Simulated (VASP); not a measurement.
Set up this calculation in VASP 6.6.1, as the native input.

```yaml
Task: relaxation of cell and atoms
Functional: LDA
Potentials_or_basis: VASP PAW LDA potentials, release 64 (Be)
Cutoff: 600 eV
k_mesh: 16 × 16 × 11
Occupations: fermi-dirac, width 0.1 eV
Spin: no spin polarisation
Dipole_correction: no
Further_INCAR_settings: ALGO = Normal; EDIFF = 1e-07; ISYM = 0; IBRION = 2; EDIFFG = -0.01; NSW = 80; ISIF = 3
```

The structure of Be lies in POSCAR:

```
Be
1.0
   -1.9832467563      1.9832467563      1.0828527289
    1.9832467563     -1.9832467563      1.0828527289
    1.9832467563      1.9832467563     -1.0828527289
Be
2
Direct
    0.0000000000      0.0000000000      0.0000000000
    0.7500000000      0.2500000000      0.5000000000
```

One way to write it, as run:

INCAR

```
SYSTEM = Be
PREC = Accurate
ENCUT = 600
EDIFF = 1E-7
ISMEAR = -1
SIGMA = 0.1
LREAL = .FALSE.
LASPH = .TRUE.
NELM = 60
ALGO = Normal
ISIF = 3
LWAVE = .FALSE.
LCHARG = .FALSE.
IBRION = 2
NSW = 80
EDIFFG = -0.01
ISYM = 0
```

KPOINTS

```
Automatic mesh
0
G
  16 16 11
  0 0 0
```

Potentials or basis: VASP PAW LDA potentials, release 64 (Be).

Run with:

```sh
$ cat potpaw_LDA.64/Be/POTCAR > POTCAR
$ mpirun -np 1 vasp_std > vasp.out
```

It gave:

```
Relaxed volume                        : 7.57 Å³/atom
Relaxed cell                          : a = 2.231 Å, b = 2.231 Å, c = 4.160 Å, α = 105.54°, β = 105.54°, γ = 120.01°
Space group after relaxing (to 0.1 Å) : P6_3/mmc (No. 194)
Energy gained by relaxing             : 801.9 meV/atom
Ionic steps                           : 42
Pressure after relaxing               : 0.1 GPa
Largest force after relaxing          : 0.008 eV/Å
Band gap on the k mesh                : zero (bands 2 and 3 overlap by 1.59 eV)
```

Caveat: a cell axis changed by over 15 % at a fixed basis, so the end point is rough.

Wall time 25 min on 1 thread of Intel(R) Xeon(R) Platinum 8124M CPU @ 3.00GHz (Skylake/Cascade Lake), on a shared host, peak memory 0.28 GiB.
